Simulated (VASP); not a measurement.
Here is a VASP 6.6.1 calculation.

Contents of INCAR:

```
SYSTEM = HgP
PREC = Accurate ; ENCUT = 600
EDIFF = 1E-7 ; ISMEAR = 0
SIGMA = 0.05 ; LREAL = .False.
LASPH = .True. ; NELM = 60
ALGO = Normal ; ISIF = 3
LWAVE = .False. ; LCHARG = .False.
GGA = PS ; IBRION = 2
NSW = 80 ; EDIFFG = -0.01
```

File KPOINTS:

```
regular mesh
0
Gamma
  10 10 6
  0 0 0
```

Contents of POSCAR:

```
HgP
1.0
    3.8447578861      0.0000000000      0.0000000000
   -1.9223789431      3.3296580008      0.0000000000
    0.0000000000      0.0000000000      5.3586512234
Hg P
2 2
Direct
    0.0000000000      0.0000000000      0.0000000000
    0.0000000000      0.0000000000      0.5000000000
    0.3333333333      0.6666666667      0.2500000000
    0.6666666667      0.3333333333      0.7500000000
```

Potentials or basis: VASP PAW PBE potentials, release 64 (Hg, P).

Launch:

```console
$ cat potpaw_PBE.64/Hg/POTCAR potpaw_PBE.64/P/POTCAR > POTCAR
$ mpirun -np 1 vasp_std > vasp.out
```

Task: Estimate the space group after relaxing (to 0.1 Å).

Result: P6_3/mmc (No. 194).

Task: What does it give for the relaxed volume?

Result: 20.20 Å³/atom.

Final structure:
```
Hg P
1.0
     3.68800    0.00000    0.00000
    -1.84400    3.19390    0.00000
     0.00000    0.00000    6.86003
Hg P
2 2
Direct
  0.00000 0.00000 0.00000
  0.00000 0.00000 0.50000
  0.33333 0.66667 0.25000
  0.66667 0.33333 0.75000
```

Caveat: the volume moved by over 15 % at a fixed basis, so the end points are rough; the PAW data sets were made with another functional, which shifts forces and pressure a little.

Cost: the PBEsol cell relaxation behind this (4 atoms in its input) took 10 min of wall time on one MPI rank of Intel Xeon Platinum 8488C (Sapphire Rapids). The host was shared with other jobs.
